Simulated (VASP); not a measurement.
# BeN2 (Fm-3m) in VASP: single point with r2SCAN

Aim: the single point of BeN2 with r2SCAN.

Everything below comes from runs of VASP 6.6.1. Logs are shortened: lines on timing, memory, paths and dates and some standing lists are left out, and cuts for length are marked.

**1. The cell of the first run**

Symmetry: Fm-3m, No. 225, cubic system. The conventional cell has a = 4.308 Å, b = 4.308 Å, c = 4.308 Å, α = 90.00°, β = 90.00°, γ = 90.00°. Within 2.5 Å of Be (site symmetry m-3m) lie 8 N at 1.87 Å. Within 2.5 Å of N (site symmetry -43m) lie 4 Be at 1.87 Å and 6 N at 2.15 Å.

**2. Single point, r2SCAN**

The input, POSCAR:

```
BeN2
1.0
    0.0000000000      2.1540030000      2.1540030000
    2.1540030000      0.0000000000      2.1540030000
    2.1540030000      2.1540030000      0.0000000000
Be N
1 2
Direct
    0.0000000000      0.0000000000      0.0000000000
    0.2500000000      0.2500000000      0.2500000000
    0.7500000000      0.7500000000      0.7500000000
```

The input, INCAR.step1:

```
ALGO = Normal ; EDIFF = 1E-5
ENCUT = 660 ; GGA = PE
GGA_COMPAT = F ; ISMEAR = -1
LASPH = T ; LCHARG = F
LREAL = F ; LWAVE = T
NBANDS = 13 ; NELM = 120
PREC = Accurate ; SIGMA = 0.1
```

The input, INCAR.step2:

```
ALGO = Normal ; EDIFF = 1E-6
ENCUT = 660 ; GGA_COMPAT = F
ISIF = 2 ; ISMEAR = -1
ISTART = 1 ; LASPH = T
LCHARG = F ; LMIXTAU = T
LREAL = F ; LWAVE = F
METAGGA = R2SCAN ; NBANDS = 13
NELM = 120 ; PREC = Accurate
SIGMA = 0.1
```

The input, KPOINTS:

```
k-points
0
Gamma
  13 13 13
```

Potentials or basis: VASP PAW PBE potentials, release 64 (Be, N).

Started as:

```console
$ cat potpaw_PBE.64/Be/POTCAR potpaw_PBE.64/N/POTCAR > POTCAR
$ cp INCAR.step1 INCAR
$ mpirun -np 1 vasp_std > vasp.out
$ cp INCAR.step2 INCAR
$ mpirun -np 1 vasp_std > vasp.out
```

OUTCAR:

```text
EDIFF = 1E-6
   ENCUT = 660
   ISIF = 2
   ISMEAR = -1
   ISTART = 1
   LASPH = T
   LREAL = F
   METAGGA = R2SCAN
   NELM = 120
   PREC = Accurate

 ion  position               nearest neighbor table
   1  0.000  0.000  0.000-   2 1.87   3 1.87   3 1.87   3 1.87   3 1.87   2 1.87   2 1.87   2 1.87

   2  0.250  0.250  0.250-   1 1.87   1 1.87   1 1.87   1 1.87
   3  0.750  0.750  0.750-   1 1.87   1 1.87   1 1.87   1 1.87

  LATTYP: Found a face centered cubic cell.
 ALAT       =     4.3080060000

  Lattice vectors:

 A1 = (   0.0000000000,   2.1540030000,   2.1540030000)
 A2 = (   2.1540030000,   0.0000000000,   2.1540030000)
 A3 = (   2.1540030000,   2.1540030000,   0.0000000000)

Analysis of symmetry for initial positions (statically):
=====================================================================
 Subroutine PRICEL returns:
 Original cell was already a primitive cell.

 Routine SETGRP: Setting up the symmetry group for a
 face centered cubic supercell.

 Subroutine GETGRP returns: Found 48 space group operations
 (whereof 48 operations were pure point group operations)
 out of a pool of 48 trial point group operations.

The static configuration has the point symmetry O_h .

Analysis of symmetry for dynamics (positions and initial velocities):
=====================================================================
 Subroutine PRICEL returns:
 Original cell was already a primitive cell.

 Routine SETGRP: Setting up the symmetry group for a
 face centered cubic supercell.

 Subroutine GETGRP returns: Found 48 space group operations
 (whereof 48 operations were pure point group operations)
 out of a pool of 48 trial point group operations.

The dynamic configuration has the point symmetry O_h .

 Subroutine INISYM returns: Found 48 space group operations
 (whereof 48 operations are pure point group operations),
 and found     1 'primitive' translations

----------------------------------------------------------------------------------------

                                     Primitive cell

  volume of cell :      19.9880

  direct lattice vectors                    reciprocal lattice vectors
     0.000000000  2.154003000  2.154003000    -0.232125953  0.232125953  0.232125953
     2.154003000  0.000000000  2.154003000     0.232125953 -0.232125953  0.232125953
     2.154003000  2.154003000  0.000000000     0.232125953  0.232125953 -0.232125953

  length of vectors
[... 93 lines left out ...]
   TEBEG  =    0.0;   TEEND  =   0.0 temperature during run
   PSTRESS=    0.0 pullay stress
   NELECT =      12.0000    total number of electrons
   NUPDOWN=      -1.0000    fix difference up-down
   EMIN   =  10.00;   EMAX   =-10.00  energy-range for DOS
   EFERMI =   0.00;   METHOD = LEGACY
   ISMEAR =    -1;   SIGMA  =   0.10  broadening in eV -4-tet -1-fermi 0-gaus
   EFERMI_NEDOS =   21; number of points for ismear=-14 and -15
   IALGO  =     38    algorithm
   IMIX   =      4    mixing-type and parameters
     AMIX     =   0.40;   BMIX     =  1.00
     AMIX_MAG =   1.60;   BMIX_MAG =  1.00
  volume/ion in A,a.u.               =       6.66        44.96
  Fermi-wavevector in a.u.,A,eV,Ry     =   1.381059  2.609823 25.950723  1.907324
  Thomas-Fermi vector in A             =   2.505879
   LORBIT       =      0    0 simple, 1 ext, 2 COOP (PROOUT), +10 PAW based schemes
   METAGGA = R2SCAN    functional components
   LHFCALC =     F    Hartree Fock is set to
   AEXX    =    0.0000 exact exchange contribution
   IVDW    =     0    specifies the selected vdW correction
   LEPSILON=     F    determine dielectric tensor
   LRPA    =     F    only Hartree local field effects (RPA)
 non-spin polarized calculation
  energy-cutoff  :      660.00
  volume of cell :       19.99
 maximum number of plane-waves:       787
 NGX is ok and might be reduce to    28

 number of electron      12.0000000 magnetization

 Free energy of the ion-electron system (eV)
  ---------------------------------------------------
  ext. energy  EPLUGINS =         0.00000000
  ---------------------------------------------------
  free energy    TOTEN  =       -18.25871568 eV

  energy without entropy =      -18.22800366  energy(sigma->0) =      -18.24335967

 E-fermi :   6.8666     XC(G=0): -13.0172

 val. band max:        6.8623860699   @ k =   0.4615   0.1538   0.0000
 cond. band min:       6.8724184787   @ k =  -0.3077   0.3077   0.0000
 fundamental gap:      0.0100324088
 Fermi energy:         6.8665607056

 k-point     1 :       0.0000    0.0000    0.0000
  band No.  band energies     occupation
      1     -13.9503      2.00000
      2      -2.7477      2.00000
      3       2.9717      2.00000
      4       2.9717      2.00000
      5       2.9717      2.00000
      6       7.6279      0.00099
      7       7.6279      0.00099
      8       7.6279      0.00099
      9      16.0740      0.00000
     10      16.0740      0.00000
     11      16.0740      0.00000
     12      21.0423      0.00000
     13      25.8404      0.00000
[... 354 lines left out ...]
  band No.  band energies     occupation
      1     -10.8241      2.00000
      2      -8.0681      2.00000
      3       1.3972      2.00000
      4       1.7171      2.00000
      5       2.5075      2.00000
      6       6.8553      1.05633
      7       6.8624      1.02087
      8       7.5339      0.00253
      9      18.6317      0.00000
     10      21.8149      0.00000
     11      22.2796      0.00000
     12      23.0794      0.00000
     13      25.0629      0.00000

 [... further k-points ...]

------------------------ aborting loop because EDIFF is reached ----------------------------------------

  FORCE on cell =-STRESS in cart. coord.  units (eV):
  Direction    XX          YY          ZZ          XY          YZ          ZX
  --------------------------------------------------------------------------------------
  -------------------------------------------------------------------------------------
  Total        2.0015339      2.0015339      2.0015339      0.0000000      0.0000000      0.0000000
  in kB      160.4370338    160.4370338    160.4370338      0.0000000      0.0000000      0.0000000
  external PRESSURE =     160.4370338 kB  Pullay stress =       0.0000000 kB

 VOLUME and BASIS-vectors are now :
 -----------------------------------------------------------------------------
  energy-cutoff  :      660.00
  volume of cell :       19.99
      direct lattice vectors                 reciprocal lattice vectors
     0.000000000  2.154003000  2.154003000    -0.232125953  0.232125953  0.232125953
     2.154003000  0.000000000  2.154003000     0.232125953 -0.232125953  0.232125953
     2.154003000  2.154003000  0.000000000     0.232125953  0.232125953 -0.232125953

 POSITION                                       TOTAL-FORCE (eV/Angst)
 -----------------------------------------------------------------------------------
      0.00000      0.00000      0.00000         0.000000      0.000000     -0.000000
      1.07700      1.07700      1.07700         0.000000      0.000000      0.000000
      3.23100      3.23100      3.23100        -0.000000     -0.000000     -0.000000
 -----------------------------------------------------------------------------------
    total drift:                                0.000000      0.000000     -0.000000

  FREE ENERGIE OF THE ION-ELECTRON SYSTEM (eV)
  ---------------------------------------------------
  free  energy   TOTEN  =       -18.2587156756 eV

  energy  without entropy=      -18.2280036633  energy(sigma->0) =      -18.24335967
```

Run time: 1.9 min. Hardware: 1 thread of Intel Xeon (Emerald Rapids), shared host; peak memory 0.17 GiB.

What came out:

* Free energy: -18.2587 eV
* Pressure: 16.0 GPa
* Band gap on the k mesh: zero (bands 6 and 7 overlap by 4.93 eV)

Levels at points of the mesh, in eV from the Fermi level:
| k point | band 3 | band 4 | band 5 | band 6 | band 7 | band 8 | band 9 | band 10 |
| --- | --- | --- | --- | --- | --- | --- | --- | --- |
| (0.00, 0.00, 0.00) | -3.89 | -3.89 | -3.89 | 0.76 | 0.76 | 0.76 | 9.21 | 9.21 |

Caveat: the cell stands under pressure; the PAW data sets were made with another functional, which shifts forces and pressure a little.
